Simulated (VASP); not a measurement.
# VN2 (I4/mcm) in VASP: a series of runs

VN2 is run at these levels: PBEsol; tasks: single point.

Everything below comes from runs of VASP 6.6.1. Logs are shortened: lines on timing, memory, paths and dates and some standing lists are left out, and cuts for length are marked.

**1. The cell of the first run**

The structure is tetragonal, space group I4/mcm (No. 140). The conventional cell has a = 4.301 Å, b = 4.301 Å, c = 4.983 Å, α = 90.00°, β = 90.00°, γ = 90.00°. V (site symmetry 422) has 8 N at 2.13 Å and 2 V at 2.49 Å within 2.8 Å. N (site symmetry m2m) has 1 N at 1.40 Å within 1.9 Å.

**2. Single point, PBEsol**

Contents of INCAR:

```
PREC     = Accurate       # precision mode
ENCUT    = 520            # plane-wave cutoff, eV
EDIFF    = 1E-6           # SCF threshold, eV
ISMEAR   = 0              # smearing method
SIGMA    = 0.1            # smearing width, eV
LREAL    = F              # projectors in reciprocal space
LASPH    = T              # aspherical terms in the spheres
NELM     = 100            # most SCF steps
ALGO     = Normal         # electronic algorithm
ISIF     = 2              # what is computed and relaxed
LWAVE    = F              # write WAVECAR
LCHARG   = T              # write CHGCAR
GGA      = PS             # functional
LELF     = T              # ELF
LVHAR    = T            
NBANDS   = 32             # bands
```

Contents of KPOINTS:

```
Automatic mesh
0
Gamma
  1 1 1
```

Contents of POSCAR:

```
VN2
1.0
   -2.1507500000      2.1507500000      2.4913500000
    2.1507500000     -2.1507500000      2.4913500000
    2.1507500000      2.1507500000     -2.4913500000
V N
2 4
Direct
    0.2500000000      0.2500000000      0.0000000000
    0.7500000000      0.7500000000      0.0000000000
    0.1151000000      0.6151000000      0.7302000000
    0.6151000000      0.8849000000      0.5000000000
    0.8849000000      0.3849000000      0.2698000000
    0.3849000000      0.1151000000      0.5000000000
```

Potentials or basis: VASP PAW PBE potentials, release 64 (V_sv, N).

Command:

```sh
> cat potpaw_PBE.64/V_sv/POTCAR potpaw_PBE.64/N/POTCAR > POTCAR
> mpirun -np 1 vasp_gam > vasp.out
```

OUTCAR:

```text
PREC = Accurate
   ENCUT = 520
   EDIFF = 1E-6
   ISMEAR = 0
   LREAL = F
   LASPH = T
   NELM = 100
   ISIF = 2
   GGA = PS

 ion  position               nearest neighbor table
   1  0.250  0.250  0.000-   5 2.13   3 2.13   4 2.13   6 2.13   6 2.13   3 2.13   4 2.13   5 2.13
                             2 2.49   2 2.49
   2  0.750  0.750  0.000-   5 2.13   3 2.13   4 2.13   6 2.13   4 2.13   6 2.13   3 2.13   5 2.13
                             1 2.49   1 2.49
   3  0.115  0.615  0.730-   5 1.40   1 2.13   1 2.13   2 2.13   2 2.13
   4  0.615  0.885  0.500-   6 1.40   2 2.13   1 2.13   2 2.13   1 2.13
   5  0.885  0.385  0.270-   3 1.40   2 2.13   1 2.13   2 2.13   1 2.13
   6  0.385  0.115  0.500-   4 1.40   1 2.13   2 2.13   1 2.13   2 2.13

  LATTYP: Found a body centered tetragonal cell.
 ALAT       =     4.3015000000
 C/A-ratio  =     1.1583633616

  Lattice vectors:

 A1 = (  -2.1507500000,   2.1507500000,   2.4913500000)
 A2 = (   2.1507500000,  -2.1507500000,   2.4913500000)
 A3 = (   2.1507500000,   2.1507500000,  -2.4913500000)

Analysis of symmetry for initial positions (statically):
=====================================================================
 Subroutine PRICEL returns:
 Original cell was already a primitive cell.

 Routine SETGRP: Setting up the symmetry group for a
 body centered tetragonal supercell.

 Subroutine GETGRP returns: Found 16 space group operations
 (whereof  8 operations were pure point group operations)
 out of a pool of 16 trial point group operations.

The static configuration has the point symmetry C_4h.
 The point group associated with its full space group is D_4h.

Analysis of symmetry for dynamics (positions and initial velocities):
=====================================================================
 Subroutine PRICEL returns:
 Original cell was already a primitive cell.

 Routine SETGRP: Setting up the symmetry group for a
 body centered tetragonal supercell.

 Subroutine GETGRP returns: Found 16 space group operations
 (whereof  8 operations were pure point group operations)
 out of a pool of 16 trial point group operations.

The dynamic configuration has the point symmetry C_4h.
 The point group associated with its full space group is D_4h.

 Subroutine INISYM returns: Found 16 space group operations
 (whereof  8 operations are pure point group operations),
 and found     1 'primitive' translations

----------------------------------------------------------------------------------------

                                     Primitive cell

  volume of cell :      46.0972

  direct lattice vectors                    reciprocal lattice vectors
    -2.150750000  2.150750000  2.491350000     0.000000000  0.232477043  0.200694403
     2.150750000 -2.150750000  2.491350000     0.232477043  0.000000000  0.200694403
     2.150750000  2.150750000 -2.491350000     0.232477043  0.232477043  0.000000000

  length of vectors
     3.931701406  3.931701406  3.931701406     0.307121830  0.307121830  0.328772187

  position of ions in fractional coordinates (direct lattice)
     0.250000000  0.250000000  0.000000000
     0.750000000  0.750000000  0.000000000
     0.115100000  0.615100000  0.730200000
     0.615100000  0.884900000  0.500000000
     0.884900000  0.384900000  0.269800000
     0.384900000  0.115100000  0.500000000

  ion indices of the primitive-cell ions
   primitive index   ion index
                 1           1
                 2           2
                 3           3
                 4           4
                 5           5
                 6           6

----------------------------------------------------------------------------------------

 KPOINTS: Automatic mesh

Automatic generation of k-mesh.
 Grid dimensions read from file:
 generate k-points for:    1    1    1

 Generating k-lattice:

  Cartesian coordinates                     Fractional coordinates (reciprocal lattice)
     0.000000000  0.232477043  0.200694403     1.000000000  0.000000000  0.000000000
     0.232477043  0.000000000  0.200694403     0.000000000  1.000000000  0.000000000
     0.232477043  0.232477043  0.000000000     0.000000000  0.000000000  1.000000000

  Length of vectors
     0.307121830  0.307121830  0.328772187

  Shift w.r.t. Gamma in fractional coordinates (k-lattice)
     0.000000000  0.000000000  0.000000000

 Subroutine IBZKPT returns following result:
 ===========================================

 Found      1 irreducible k-points:

 Following reciprocal coordinates:
            Coordinates               Weight
  0.000000  0.000000  0.000000      1.000000
   k-points           NKPTS =      1   k-points in BZ     NKDIM =      1   number of bands    NBANDS=     32
   number of dos      NEDOS =    301   number of ions     NIONS =      6
   total plane-waves  NPLWV =  27000
   dimension x,y,z NGX =    30 NGY =   30 NGZ =   30
   dimension x,y,z NGXF=    60 NGYF=   60 NGZF=   60
   ions per type =               2   4
   NGX,Y,Z   is equivalent  to a cutoff of  12.69, 12.69, 12.69 a.u.
   NGXF,Y,Z  is equivalent  to a cutoff of  25.37, 25.37, 25.37 a.u.
 SYSTEM =  unknown system
   PREC   = accura    normal or accurate (medium, high low for compatibility)
   ISTART =      0    job   : 0-new  1-cont  2-samecut
   ICHARG =      2    charge: 1-file 2-atom 10-const
   ISPIN  =      1    spin polarized calculation?
   LNONCOLLINEAR =      F non collinear calculations
   LSORBIT =      F    spin-orbit coupling
   LASPH  =      T    aspherical Exc in radial PAW
   ENCUT  =  520.0 eV  38.22 Ry    6.18 a.u.   7.31  7.31  7.31*2*pi/ulx,y,z
   NELM   =    100;   NELMIN=  2; NELMDL= -5     # of ELM steps
   EDIFF  = 0.1E-05   stopping-criterion for ELM
   LREAL  =      F    real-space projection
[... 7 lines left out ...]
   TEBEG  =    0.0;   TEEND  =   0.0 temperature during run
   PSTRESS=    0.0 pullay stress
   NELECT =      46.0000    total number of electrons
   NUPDOWN=      -1.0000    fix difference up-down
   EMIN   =  10.00;   EMAX   =-10.00  energy-range for DOS
   EFERMI =   0.00;   METHOD = LEGACY
   ISMEAR =     0;   SIGMA  =   0.10  broadening in eV -4-tet -1-fermi 0-gaus
   EFERMI_NEDOS =   21; number of points for ismear=-14 and -15
   IALGO  =     38    algorithm
   IMIX   =      4    mixing-type and parameters
     AMIX     =   0.40;   BMIX     =  1.00
     AMIX_MAG =   1.60;   BMIX_MAG =  1.00
  volume/ion in A,a.u.               =       7.68        51.85
  Fermi-wavevector in a.u.,A,eV,Ry     =   1.635947  3.091492 36.413581  2.676323
  Thomas-Fermi vector in A             =   2.727335
   LORBIT       =      0    0 simple, 1 ext, 2 COOP (PROOUT), +10 PAW based schemes
   GGA     = PS    functional components
   LHFCALC =     F    Hartree Fock is set to
   AEXX    =    0.0000 exact exchange contribution
   IVDW    =     0    specifies the selected vdW correction
   LEPSILON=     F    determine dielectric tensor
   LRPA    =     F    only Hartree local field effects (RPA)
 non-spin polarized calculation
 Gauss-broadening in eV      SIGMA  =   0.10
  energy-cutoff  :      520.00
  volume of cell :       46.10
 maximum number of plane-waves:       629
 NGX is ok and might be reduce to    30
   NGX = 15   NGY = 15   NGZ = 15

 number of electron      46.0000010 magnetization

 Free energy of the ion-electron system (eV)
  ---------------------------------------------------
  ext. energy  EPLUGINS =         0.00000000
  ---------------------------------------------------
  free energy    TOTEN  =       -56.69763839 eV

  energy without entropy =      -56.69763839  energy(sigma->0) =      -56.69763839

 E-fermi :   9.3838     XC(G=0): -13.9368

 val. band max:        8.8625871025   @ k =   0.0000   0.0000   0.0000
 cond. band min:      10.8623777619   @ k =   0.0000   0.0000   0.0000
 fundamental gap:      1.9997906594
 Fermi energy:         9.3838446535

 k-point     1 :       0.0000    0.0000    0.0000
  band No.  band energies     occupation
      1     -55.5908      2.00000
      2     -55.4338      2.00000
      3     -29.8318      2.00000
      4     -29.3961      2.00000
      5     -29.3961      2.00000
      6     -29.3895      2.00000
[... 24 lines left out ...]
     31      12.7382      0.00000
     32      15.4359      0.00000

------------------------ aborting loop because EDIFF is reached ----------------------------------------

  FORCE on cell =-STRESS in cart. coord.  units (eV):
  Direction    XX          YY          ZZ          XY          YZ          ZX
  --------------------------------------------------------------------------------------
  -------------------------------------------------------------------------------------
  Total       -5.3937845     -5.3937845      0.2586487      0.0000000      0.0000000      0.0000000
  in kB     -187.4690479   -187.4690479      8.9897211      0.0000000      0.0000000      0.0000000
  external PRESSURE =    -121.9827915 kB  Pullay stress =       0.0000000 kB

 VOLUME and BASIS-vectors are now :
 -----------------------------------------------------------------------------
  energy-cutoff  :      520.00
  volume of cell :       46.10
      direct lattice vectors                 reciprocal lattice vectors
    -2.150750000  2.150750000  2.491350000     0.000000000  0.232477043  0.200694403
     2.150750000 -2.150750000  2.491350000     0.232477043  0.000000000  0.200694403
     2.150750000  2.150750000 -2.491350000     0.232477043  0.232477043  0.000000000

 POSITION                                       TOTAL-FORCE (eV/Angst)
 -----------------------------------------------------------------------------------
      0.00000      0.00000      1.24568         0.000000      0.000000      0.000000
      0.00000      0.00000      3.73703         0.000000     -0.000000      0.000000
      2.64585      0.49510      0.00000         0.162782      0.162782     -0.000000
      1.65565      0.49510      2.49135        -0.162782      0.162782      0.000000
     -0.49510      1.65565      2.49135        -0.162782     -0.162782      0.000000
      0.49510      1.65565      0.00000         0.162782     -0.162782      0.000000
 -----------------------------------------------------------------------------------
    total drift:                                0.000000      0.000000     -0.000000

  FREE ENERGIE OF THE ION-ELECTRON SYSTEM (eV)
  ---------------------------------------------------
  free  energy   TOTEN  =       -56.6976383921 eV

  energy  without entropy=      -56.6976383921  energy(sigma->0) =      -56.69763839
```

Wall time 4.4 s (1 thread of AMD EPYC 9R45 (Zen 5), shared host); peak memory 0.12 GiB.

What came out:

```
Free energy            : -56.6976 eV
Pressure               : -12.2 GPa
Largest force          : 0.230 eV/Å
Band gap on the k mesh : 2.00 eV
```

Forces on the atoms (eV/Å):
```
V    0.000  0.000  0.000
V    0.000  0.000  0.000
N    0.163  0.163  0.000
N   -0.163  0.163  0.000
N   -0.163 -0.163  0.000
N    0.163 -0.163  0.000
```

Levels at points of the mesh, in eV from the valence-band top:
| k point | band 20 | band 21 | band 22 | band 23 | band 24 | band 25 | band 26 | band 27 |
| --- | --- | --- | --- | --- | --- | --- | --- | --- |
| (0.00, 0.00, 0.00) | -0.79 | -0.70 | 0.00 | 0.00 | 2.00 | 2.18 | 2.18 | 3.00 |

Caveat: the k points lie up to 2.07 Å⁻¹ apart; the PAW data sets were made with another functional, which shifts forces and pressure a little. A k mesh can miss the band edges.

**3. Single point, PBEsol**

Contents of INCAR:

```
ALGO     = Normal         # electronic algorithm
EDIFF    = 1E-6           # SCF threshold, eV
ENCUT    = 520            # plane-wave cutoff, eV
GGA      = PS             # functional
ISIF     = 2              # what is computed and relaxed
ISMEAR   = 0              # smearing method
LASPH    = T              # aspherical terms in the spheres
LCHARG   = F              # write CHGCAR
LREAL    = F              # projectors in reciprocal space
LWAVE    = F              # write WAVECAR
NBANDS   = 32             # bands
NELM     = 60             # most SCF steps
PREC     = Accurate       # precision mode
SIGMA    = 0.1            # smearing width, eV
```

Contents of KPOINTS:

```
k-points
0
Gamma
  2 2 2
```

POSCAR is that of step 2.

Potentials or basis: VASP PAW PBE potentials, release 64 (V_sv, N).

Command:

```sh
> cat potpaw_PBE.64/V_sv/POTCAR potpaw_PBE.64/N/POTCAR > POTCAR
> mpirun -np 1 vasp_std > vasp.out
```

Run time: 7.1 s. Hardware: 1 thread of AMD EPYC 9R45 (Zen 5), shared host; peak memory 0.13 GiB.

Results (log left out):

```yaml
Free_energy: -56.3417 eV
Pressure: -7.6 GPa
Largest_force: 0.063 eV/Å
Band_gap_on_the_k_mesh: zero (band 23 reaches 11.44 eV, above the bottom of band 24 at 11.30 eV)
```

Forces in eV/Å, atoms in the order of the input:
```
V    0.000  0.000  0.000
V    0.000  0.000  0.000
N   -0.045 -0.045  0.000
N    0.045 -0.045  0.000
N    0.045  0.045  0.000
N   -0.045  0.045  0.000
```

Stress tensor (GPa, compression positive):
```
-12.13   0.00   0.00
  0.00 -12.13   0.00
  0.00   0.00   1.35
```

Levels at points of the mesh, in eV from the Fermi level:
```csv
k point,band 19,band 20,band 21,band 22,band 23,band 24,band 25,band 26,band 27,band 28
"(0.00, 0.00, 0.00)",-3.42,-3.06,-2.65,-2.65,-2.64,0.82,0.82,0.82,1.39,1.80
"(0.50, 0.00, 0.00)",-3.45,-3.45,-3.21,-3.21,0.06,0.06,0.74,0.74,1.07,1.07
"(0.50, 0.50, 0.00)",-5.00,-4.64,-2.77,-2.71,-1.42,0.03,0.69,1.11,1.90,2.12
"(0.50, 0.50, 0.50)",-4.68,-2.19,-2.19,-0.27,-0.24,-0.08,-0.05,0.08,1.87,1.87
```

Caveat: the k points lie up to 1.03 Å⁻¹ apart; the PAW data sets were made with another functional, which shifts forces and pressure a little; the run has no spin polarisation.

**4. Single point, PBEsol**

Contents of INCAR:

```
  ALGO = Normal
  EDIFF = 1E-6
  ENCUT = 520
  GGA = PS
  ISIF = 2
  ISMEAR = 0
  LASPH = T
  LCHARG = F
  LREAL = F
  LWAVE = F
  NBANDS = 32
  NELM = 100
  PREC = Accurate
  SIGMA = 0.1
```

Contents of KPOINTS:

```
k-points
0
Gamma
  4 4 4
```

POSCAR is that of step 3.

Command:

```sh
> cat potpaw_PBE.64/V_sv/POTCAR potpaw_PBE.64/N/POTCAR > POTCAR
> mpirun -np 1 vasp_std > vasp.out
```

Wall time 15 s (1 thread of AMD EPYC 9R45 (Zen 5), shared host); peak memory 0.14 GiB.

It converged, with:

```
Free energy            : -56.9101 eV
Pressure               : -11.0 GPa
Largest force          : 0.435 eV/Å
Band gap on the k mesh : zero (band 23 reaches 11.54 eV, above the bottom of band 24 at 11.23 eV)
```

Forces on the atoms (eV/Å):
```
V    0.000  0.000  0.000
V    0.000  0.000  0.000
N   -0.308 -0.308  0.000
N    0.308 -0.308  0.000
N    0.308  0.308  0.000
N   -0.308  0.308  0.000
```

Stress tensor (GPa, compression positive):
```
-10.81   0.00   0.00
  0.00 -10.81   0.00
  0.00   0.00 -11.22
```

Levels at points of the mesh, in eV from the Fermi level:
| k point | band 20 | band 21 | band 22 | band 23 | band 24 | band 25 | band 26 | band 27 |
| --- | --- | --- | --- | --- | --- | --- | --- | --- |
| (0.00, 0.00, 0.00) | -2.95 | -2.69 | -2.68 | -2.68 | 0.71 | 0.87 | 0.87 | 1.30 |
| (0.50, 0.00, 0.00) | -3.44 | -3.23 | -3.23 | 0.15 | 0.15 | 0.70 | 0.70 | 1.01 |
| (0.50, 0.50, 0.00) | -4.66 | -2.83 | -2.61 | -1.42 | -0.04 | 0.76 | 1.07 | 1.82 |
| (0.50, 0.50, 0.50) | -2.19 | -2.19 | -0.31 | -0.17 | -0.15 | -0.13 | -0.01 | 1.91 |

Caveat: the k points lie up to 0.52 Å⁻¹ apart; the PAW data sets were made with another functional, which shifts forces and pressure a little; the run has no spin polarisation.

**5. The runs side by side**

```tsv
k mesh	gap on the mesh (eV)	pressure (GPa)	largest force (eV/Å)
1 × 1 × 1	2.00	-12.2	0.23
2 × 2 × 2	none	-7.6	0.06
4 × 4 × 4	none	-11.0	0.44
```

Alike in all rows: task single point; level PBEsol; potentials or basis VASP PAW PBE potentials, release 64 (V_sv, N); no spin polarisation; cell as given; cutoff (eV) 520; smearing gaussian 0.1 eV.

Caveats: all runs use coarse meshes; the PAW data sets were made with another functional, which shifts forces and pressure a little; the run has no spin polarisation (some runs).

Total energies depend on the potentials used, so only differences within one code and one set of settings carry meaning.
